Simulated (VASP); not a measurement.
# TiCo3 (Pm-3m) in VASP: notebook

The runs below take TiCo3 through single point, with PBEsol.

All numbers are computed with VASP 6.6.1; they aren't measurements. Logs are shortened: lines on timing, memory, paths and dates and some standing lists are left out, and cuts for length are marked.

### Step 1. The cell of the first run

The structure is cubic, space group Pm-3m (No. 221). Conventional cell: a = 3.549 Å, b = 3.549 Å, c = 3.549 Å, α = 90.00°, β = 90.00°, γ = 90.00°. Within 3.3 Å of Ti (site symmetry m-3m) lie 12 Co at 2.51 Å. Within 3.3 Å of Co (site symmetry 4/mmm) lie 4 Ti at 2.51 Å and 8 Co at 2.51 Å.

### Step 2. Single point, PBEsol, collinear spin, ferrimagnetic start

INCAR reads:

```
PREC     = Accurate       # precision mode
ENCUT    = 600            # plane-wave cutoff, eV
EDIFF    = 1E-6           # SCF threshold, eV
ISMEAR   = 0              # smearing method
SIGMA    = 0.1            # smearing width, eV
LREAL    = False          # projectors in reciprocal space
LASPH    = True           # aspherical terms in the spheres
NELM     = 200            # most SCF steps
ALGO     = Normal         # electronic algorithm
ISIF     = 2              # what is computed and relaxed
LWAVE    = False          # write WAVECAR
LCHARG   = True           # write CHGCAR
ISPIN    = 2              # spin polarisation
MAGMOM   = -0.41 1.22 1.22 1.22 # initial moments
LORBIT   = 11             # projections on sites
LMAXMIX  = 4              # l up to which the mixer works
GGA      = PS             # functional
LELF     = True           # ELF
LVHAR    = True         
NBANDS   = 32             # bands
GGA_COMPAT= False
```

KPOINTS reads:

```
Automatic mesh
0
Gamma
  6 6 6
```

POSCAR reads:

```
TiCo3
1.0
    3.5490106030      0.0000000000      0.0000000000
    0.0000000000      3.5490106030      0.0000000000
    0.0000000000      0.0000000000      3.5490106030
Ti Co
1 3
Direct
    0.0000000000      0.0000000000      0.0000000000
    0.0000000000      0.5000000000      0.5000000000
    0.5000000000      0.0000000000      0.5000000000
    0.5000000000      0.5000000000      0.0000000000
```

Potentials or basis: VASP PAW PBE potentials, release 64 (Ti_sv, Co).

Run with:

```console
cat potpaw_PBE.64/Ti_sv/POTCAR potpaw_PBE.64/Co/POTCAR > POTCAR
mpirun -np 1 vasp_std > vasp.out
```

OUTCAR:

```text
PREC = Accurate
   ENCUT = 600
   EDIFF = 1E-6
   ISMEAR = 0
   LREAL = False
   LASPH = True
   NELM = 200
   ISIF = 2
   ISPIN = 2
   LORBIT = 11
   GGA = PS

 ion  position               nearest neighbor table
   1  0.000  0.000  0.000-   2 2.51   3 2.51   4 2.51   2 2.51   3 2.51   2 2.51   4 2.51   2 2.51
                             3 2.51   4 2.51   3 2.51   4 2.51
   2  0.000  0.500  0.500-   1 2.51   3 2.51   4 2.51   1 2.51   4 2.51   1 2.51   3 2.51   1 2.51
                             3 2.51   4 2.51   4 2.51   3 2.51
   3  0.500  0.000  0.500-   1 2.51   2 2.51   4 2.51   1 2.51   4 2.51   2 2.51   4 2.51   4 2.51
                             1 2.51   2 2.51   1 2.51   2 2.51
   4  0.500  0.500  0.000-   1 2.51   2 2.51   3 2.51   2 2.51   3 2.51   1 2.51   3 2.51   3 2.51
                             1 2.51   2 2.51   2 2.51   1 2.51

  LATTYP: Found a simple cubic cell.
 ALAT       =     3.5490106030

  Lattice vectors:

 A1 = (   3.5490106030,   0.0000000000,   0.0000000000)
 A2 = (   0.0000000000,   3.5490106030,   0.0000000000)
 A3 = (   0.0000000000,   0.0000000000,   3.5490106030)

Analysis of symmetry for initial positions (statically):
=====================================================================
 Subroutine PRICEL returns:
 Original cell was already a primitive cell.

 Routine SETGRP: Setting up the symmetry group for a
 simple cubic supercell.

 Subroutine GETGRP returns: Found 48 space group operations
 (whereof 48 operations were pure point group operations)
 out of a pool of 48 trial point group operations.

The static configuration has the point symmetry O_h .

Analysis of symmetry for dynamics (positions and initial velocities):
=====================================================================
 Subroutine PRICEL returns:
 Original cell was already a primitive cell.

 Routine SETGRP: Setting up the symmetry group for a
 simple cubic supercell.

 Subroutine GETGRP returns: Found 48 space group operations
 (whereof 48 operations were pure point group operations)
 out of a pool of 48 trial point group operations.

The dynamic configuration has the point symmetry O_h .

Analysis of structural, dynamic, and magnetic symmetry:
=====================================================================
 Subroutine PRICEL returns:
 Original cell was already a primitive cell.

 Routine SETGRP: Setting up the symmetry group for a
 simple cubic supercell.

 Subroutine GETGRP returns: Found 48 space group operations
 (whereof 48 operations were pure point group operations)
 out of a pool of 48 trial point group operations.

The overall configuration has the point symmetry O_h .

 Subroutine INISYM returns: Found 48 space group operations
 (whereof 48 operations are pure point group operations),
 and found     1 'primitive' translations

----------------------------------------------------------------------------------------

                                     Primitive cell

  volume of cell :      44.7015

  direct lattice vectors                    reciprocal lattice vectors
     3.549010603  0.000000000  0.000000000     0.281768671  0.000000000  0.000000000
     0.000000000  3.549010603  0.000000000     0.000000000  0.281768671  0.000000000
     0.000000000  0.000000000  3.549010603     0.000000000  0.000000000  0.281768671

  length of vectors
     3.549010603  3.549010603  3.549010603     0.281768671  0.281768671  0.281768671

  position of ions in fractional coordinates (direct lattice)
     0.000000000  0.000000000  0.000000000
     0.000000000  0.500000000  0.500000000
     0.500000000  0.000000000  0.500000000
     0.500000000  0.500000000  0.000000000

  ion indices of the primitive-cell ions
   primitive index   ion index
                 1           1
                 2           2
                 3           3
                 4           4

----------------------------------------------------------------------------------------

 KPOINTS: Automatic mesh

Automatic generation of k-mesh.
 Grid dimensions read from file:
 generate k-points for:    6    6    6

 Generating k-lattice:

  Cartesian coordinates                     Fractional coordinates (reciprocal lattice)
     0.046961445  0.000000000  0.000000000     0.166666667  0.000000000  0.000000000
     0.000000000  0.046961445  0.000000000     0.000000000  0.166666667  0.000000000
     0.000000000  0.000000000  0.046961445     0.000000000  0.000000000  0.166666667

  Length of vectors
     0.046961445  0.046961445  0.046961445

  Shift w.r.t. Gamma in fractional coordinates (k-lattice)
     0.000000000  0.000000000  0.000000000

 Subroutine IBZKPT returns following result:
 ===========================================

 Found     20 irreducible k-points:

 Following reciprocal coordinates:
            Coordinates               Weight
  0.000000  0.000000  0.000000      1.000000
  0.166667  0.000000  0.000000      6.000000
  0.333333  0.000000  0.000000      6.000000
  0.500000  0.000000  0.000000      3.000000
  0.166667  0.166667  0.000000     12.000000
  0.333333  0.166667  0.000000     24.000000
[... 12 lines left out ...]
  0.500000  0.500000  0.333333      6.000000
  0.500000  0.500000  0.500000      1.000000
   k-points           NKPTS =     20   k-points in BZ     NKDIM =     20   number of bands    NBANDS=     32
   number of dos      NEDOS =    301   number of ions     NIONS =      4
   total plane-waves  NPLWV =  21952
   dimension x,y,z NGX =    28 NGY =   28 NGZ =   28
   dimension x,y,z NGXF=    56 NGYF=   56 NGZF=   56
   ions per type =               1   3
   NGX,Y,Z   is equivalent  to a cutoff of  13.12, 13.12, 13.12 a.u.
   NGXF,Y,Z  is equivalent  to a cutoff of  26.23, 26.23, 26.23 a.u.
 SYSTEM =  unknown system
   PREC   = accura    normal or accurate (medium, high low for compatibility)
   ISTART =      0    job   : 0-new  1-cont  2-samecut
   ICHARG =      2    charge: 1-file 2-atom 10-const
   ISPIN  =      2    spin polarized calculation?
   LNONCOLLINEAR =      F non collinear calculations
   LSORBIT =      F    spin-orbit coupling
   LASPH  =      T    aspherical Exc in radial PAW
   ENCUT  =  600.0 eV  44.10 Ry    6.64 a.u.   7.09  7.09  7.09*2*pi/ulx,y,z
   NELM   =    200;   NELMIN=  2; NELMDL= -5     # of ELM steps
   EDIFF  = 0.1E-05   stopping-criterion for ELM
   LREAL  =      F    real-space projection
   EDIFFG = 0.1E-04   stopping-criterion for IOM
   NSW    =      0    number of steps for IOM
   IBRION =     -1    ionic relax: 0-MD 1-quasi-New 2-CG
   NFREE  =      0    steps in history (QN), initial steepest desc. (CG)
   ISIF   =      2    stress and relaxation
   ISYM   =      2    0-nonsym 1-usesym 2-fastsym
   POTIM  = 0.5000    time-step for ionic-motion
   TEBEG  =    0.0;   TEEND  =   0.0 temperature during run
   PSTRESS=    0.0 pullay stress
   NELECT =      39.0000    total number of electrons
   NUPDOWN=      -1.0000    fix difference up-down
   EMIN   =  10.00;   EMAX   =-10.00  energy-range for DOS
   EFERMI =   0.00;   METHOD = LEGACY
   ISMEAR =     0;   SIGMA  =   0.10  broadening in eV -4-tet -1-fermi 0-gaus
   EFERMI_NEDOS =   21; number of points for ismear=-14 and -15
   IALGO  =     38    algorithm
   IMIX   =      4    mixing-type and parameters
     AMIX     =   0.40;   BMIX     =  1.00
     AMIX_MAG =   1.60;   BMIX_MAG =  1.00
  volume/ion in A,a.u.               =      11.18        75.42
  Fermi-wavevector in a.u.,A,eV,Ry     =   1.564308  2.956114 33.294287  2.447061
  Thomas-Fermi vector in A             =   2.666951
   LORBIT       =     11    0 simple, 1 ext, 2 COOP (PROOUT), +10 PAW based schemes
   GGA     = PS    functional components
   LHFCALC =     F    Hartree Fock is set to
   AEXX    =    0.0000 exact exchange contribution
   IVDW    =     0    specifies the selected vdW correction
   LEPSILON=     F    determine dielectric tensor
   LRPA    =     F    only Hartree local field effects (RPA)
 spin polarized calculation
 Gauss-broadening in eV      SIGMA  =   0.10
  energy-cutoff  :      600.00
  volume of cell :       44.70
 maximum number of plane-waves:      1506
   NGX = 15   NGY = 15   NGZ = 15

 number of electron      39.0000016 magnetization       1.3057503

 Free energy of the ion-electron system (eV)
  ---------------------------------------------------
  ext. energy  EPLUGINS =         0.00000000
  ---------------------------------------------------
  free energy    TOTEN  =       -32.70705040 eV

  energy without entropy =      -32.67704066  energy(sigma->0) =      -32.69204553

 E-fermi :  10.4419     XC(G=0): -13.5692

 val. band max:       10.4340322859   @ k =   0.3333   0.3333   0.1667
 cond. band min:      10.4419338337   @ k =   0.1667   0.1667   0.0000
 fundamental gap:      0.0079015478
 Fermi energy:        10.4418957037

 spin component 1

 k-point     1 :       0.0000    0.0000    0.0000
  band No.  band energies     occupation
      1     -45.6564      1.00000
      2     -22.0155      1.00000
      3     -22.0155      1.00000
      4     -22.0155      1.00000
      5       2.3015      1.00000
      6       5.8905      1.00000
[... 23 lines left out ...]
     30      22.2242      0.00000
     31      22.2242      0.00000

 k-point     2 :       0.1667    0.0000    0.0000
  band No.  band energies     occupation
      1     -45.6550      1.00000
      2     -22.0338      1.00000
      3     -22.0163      1.00000
      4     -22.0163      1.00000
      5       2.6797      1.00000
      6       6.0268      1.00000
[... 604 lines left out ...]
 k-point    20 :       0.5000    0.5000    0.5000
  band No.  band energies     occupation
      1     -45.6461      1.00000
      2     -22.0607      1.00000
      3     -22.0607      1.00000
      4     -22.0607      1.00000
      5       5.9141      1.00000
      6       5.9141      1.00000
[... 23 lines left out ...]
     30      18.9498      0.00000
     31      18.9498      0.00000
 Fermi energy:        10.4418957037

 spin component 2

 k-point     1 :       0.0000    0.0000    0.0000
  band No.  band energies     occupation
      1     -45.7930      1.00000
      2     -22.1539      1.00000
      3     -22.1539      1.00000
      4     -22.1539      1.00000
      5       2.3185      1.00000
      6       6.1305      1.00000
[... 23 lines left out ...]
     30      22.3421      0.00000
     31      22.3421      0.00000

 k-point     2 :       0.1667    0.0000    0.0000
  band No.  band energies     occupation
      1     -45.7917      1.00000
      2     -22.1720      1.00000
      3     -22.1546      1.00000
      4     -22.1546      1.00000
      5       2.6977      1.00000
      6       6.2670      1.00000
[... 604 lines left out ...]
 k-point    20 :       0.5000    0.5000    0.5000
  band No.  band energies     occupation
      1     -45.7827      1.00000
      2     -22.1989      1.00000
      3     -22.1989      1.00000
      4     -22.1989      1.00000
      5       6.0902      1.00000
      6       6.0902      1.00000
[... 23 lines left out ...]
     30      19.0426      0.00000
     31      19.0426      0.00000
 [bands above 31 left out]

------------------------ aborting loop because EDIFF is reached ----------------------------------------

  FORCE on cell =-STRESS in cart. coord.  units (eV):
  Direction    XX          YY          ZZ          XY          YZ          ZX
  --------------------------------------------------------------------------------------
  -------------------------------------------------------------------------------------
  Total       -1.0291931     -1.0291931     -1.0291931     -0.0000000     -0.0000000     -0.0000000
  in kB      -36.8880389    -36.8880389    -36.8880389     -0.0000000     -0.0000000     -0.0000000
  external PRESSURE =     -36.8880389 kB  Pullay stress =       0.0000000 kB

 VOLUME and BASIS-vectors are now :
 -----------------------------------------------------------------------------
  energy-cutoff  :      600.00
  volume of cell :       44.70
      direct lattice vectors                 reciprocal lattice vectors
     3.549010603  0.000000000  0.000000000     0.281768671  0.000000000  0.000000000
     0.000000000  3.549010603  0.000000000     0.000000000  0.281768671  0.000000000
     0.000000000  0.000000000  3.549010603     0.000000000  0.000000000  0.281768671

 POSITION                                       TOTAL-FORCE (eV/Angst)
 -----------------------------------------------------------------------------------
      0.00000      0.00000      0.00000         0.000000      0.000000      0.000000
      0.00000      1.77451      1.77451         0.000000      0.000000      0.000000
      1.77451      0.00000      1.77451         0.000000      0.000000      0.000000
      1.77451      1.77451      0.00000         0.000000      0.000000      0.000000
 -----------------------------------------------------------------------------------
    total drift:                                0.000000      0.000000      0.000000

  FREE ENERGIE OF THE ION-ELECTRON SYSTEM (eV)
  ---------------------------------------------------
  free  energy   TOTEN  =       -32.7070504037 eV

  energy  without entropy=      -32.6770406565  energy(sigma->0) =      -32.69204553

 total charge

# of ion       s       p       d       tot
------------------------------------------
    1        2.278   6.210   1.970  10.457
    2        0.522   0.540   7.332   8.394
    3        0.522   0.540   7.332   8.394
    4        0.522   0.540   7.332   8.394
--------------------------------------------------
tot          3.844   7.831  23.966  35.641

 magnetization (x)

# of ion       s       p       d       tot
------------------------------------------
    1       -0.002  -0.012  -0.144  -0.158
    2       -0.001  -0.004   0.502   0.497
    3       -0.001  -0.004   0.502   0.497
    4       -0.001  -0.004   0.502   0.497
--------------------------------------------------
tot         -0.006  -0.024   1.362   1.332
```

It took 2 min on 1 thread of Oxide Virtual Turin-like, shared host; peak memory 0.17 GiB.

What came out:

| Item | Value |
| --- | --- |
| Free energy | -32.7071 eV |
| Pressure | -3.7 GPa |
| Net moment | 1.31 μB per cell |
| Site moments | Ti -0.16; Co +0.50 μB |
| Valence electrons inside the program's atomic spheres | Ti 10.46; Co 8.39 |

Caveat: the cell stands under tension; the PAW data sets were made with another functional, which shifts forces and pressure a little.

### Step 3. Single point, PBEsol, collinear spin, ferrimagnetic start

This run uses another cell than the first one, of 10.98 Å³/atom.

INCAR reads:

```
SYSTEM = TiCo3
PREC = Accurate
ENCUT = 600
EDIFF = 1E-6
ISMEAR = 0
SIGMA = 0.1
LREAL = .False.
LASPH = .True.
NELM = 200
ALGO = Normal
ISIF = 2
LWAVE = .False.
LCHARG = .False.
ISPIN = 2
MAGMOM = -0.33 1.11 1.11 1.11
LORBIT = 11
LMAXMIX = 4
GGA = PS
NBANDS = 32
GGA_COMPAT = .False.
```

KPOINTS reads:

```
regular mesh
0
Gamma
  12 12 12
  0 0 0
```

POSCAR reads:

```
TiCo3
1.0
    3.5280257688      0.0000000000      0.0000000000
    0.0000000000      3.5280257688      0.0000000000
    0.0000000000      0.0000000000      3.5280257688
Ti Co
1 3
Direct
    0.0000000000      0.0000000000      0.0000000000
    0.0000000000      0.5000000000      0.5000000000
    0.5000000000      0.0000000000      0.5000000000
    0.5000000000      0.5000000000      0.0000000000
```

Potentials or basis: VASP PAW PBE potentials, release 64 (Ti_sv, Co).

Run with:

```console
cat potpaw_PBE.64/Ti_sv/POTCAR potpaw_PBE.64/Co/POTCAR > POTCAR
mpirun -np 1 vasp_std > vasp.out
```

Wall time 6.5 min (1 thread of Oxide Virtual Turin-like, shared host); peak memory 0.29 GiB.

The run converged. Its results:

- Free energy: -32.7252 eV
- Pressure: -0.7 GPa
- Net moment: 0.69 μB per cell
- Site moments: Ti -0.08; Co +0.26 μB
- Valence electrons inside the program's atomic spheres: Ti 10.49; Co 8.43

Levels at points of the mesh, in eV from the Fermi level:
Spin up:
| k point | band 16 | band 17 | band 18 | band 19 | band 20 | band 21 | band 22 | band 23 | band 24 | band 25 |
| --- | --- | --- | --- | --- | --- | --- | --- | --- | --- | --- |
| (0.00, 0.00, 0.00) | -0.26 | 0.31 | 0.59 | 0.59 | 0.59 | 2.60 | 2.60 | 3.44 | 3.44 | 3.44 |
| (0.50, 0.00, 0.00) | -0.93 | -0.71 | -0.71 | -0.68 | -0.10 | 0.60 | 1.24 | 1.24 | 1.96 | 2.58 |
| (0.50, 0.50, 0.00) | -1.34 | -1.08 | -1.02 | -1.02 | -0.50 | -0.50 | 1.78 | 1.78 | 2.17 | 2.17 |
| (0.50, 0.50, 0.50) | -1.08 | -0.09 | 0.36 | 0.36 | 0.36 | 0.89 | 0.89 | 0.89 | 2.22 | 2.22 |
Spin down:
| k point | band 17 | band 18 | band 19 | band 20 | band 21 | band 22 |
| --- | --- | --- | --- | --- | --- | --- |
| (0.00, 0.00, 0.00) | 0.64 | 0.84 | 0.84 | 0.84 | 2.72 | 2.72 |
| (0.50, 0.00, 0.00) | -0.50 | -0.50 | -0.37 | 0.28 | 0.84 | 1.25 |
| (0.50, 0.50, 0.00) | -0.78 | -0.67 | -0.67 | -0.30 | -0.26 | 1.78 |
| (0.50, 0.50, 0.50) | -0.05 | 0.64 | 0.64 | 0.64 | 0.88 | 0.88 |

Caveat: the PAW data sets were made with another functional, which shifts forces and pressure a little.
